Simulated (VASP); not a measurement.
AlCu:

```
Al Cu
1.0
     0.00000    2.32385    2.32385
     2.32385    0.00000    2.32385
     2.32385    2.32385    0.00000
Al Cu
1 1
Direct
  0.00000 0.00000 0.00000
  0.50000 0.50000 0.50000
```

The cell was generated, and may not be a known phase.

| Property | Result |
| --- | --- |
| Program | VASP 6.6.1 |
| Task | relaxation of cell and atoms |
| Functional | PBE |
| Potentials or basis | VASP PAW PBE potentials, release 64 (Al, Cu) |
| Cutoff | 600 eV |
| k mesh | 6 × 6 × 6 |
| Occupations | gaussian, width 0.1 eV |
| Spin | no spin polarisation |

At the start: pressure 36.3 GPa; volume 12.55 Å³/atom.

Question: How do energy, volume and symmetry change on relaxing?

Answer: Over 3 steps the energy falls by 334.2 meV/atom and the volume is 16.21 Å³/atom (+29.2 %); space group Fm-3m (No. 225, to 0.1 Å) before and after.

Step by step:
| step | energy change (eV) | largest force (eV/Å) | pressure (GPa) | volume (Å³) |
| --- | --- | --- | --- | --- |
| 1 | 0.0000 | 0.0000 | 36.31 | 25.10 |
| 2 | -0.5524 | 0.0000 | -7.50 | 36.91 |
| 3 | -0.6684 | 0.0000 | 0.20 | 32.42 |

Final structure:
```
Al Cu
1.0
     0.00000    2.53093    2.53093
     2.53093    0.00000    2.53093
     2.53093    2.53093    0.00000
Al Cu
1 1
Direct
  0.00000 0.00000 0.00000
  0.50000 0.50000 0.50000
```

Caveat: the k points lie up to 0.36 Å⁻¹ apart in the final cell, too coarse for converged energies and pressures of a metal; the volume moved by over 15 % at a fixed basis, so the end points are rough.

Time and hardware: the PBE cell relaxation behind this (2 atoms in its input) took 38 s of wall time on one MPI rank of Intel Xeon 8481C. The command was `mpirun -np 1 vasp_std > vasp.out`. The host was shared, so the time is rough.
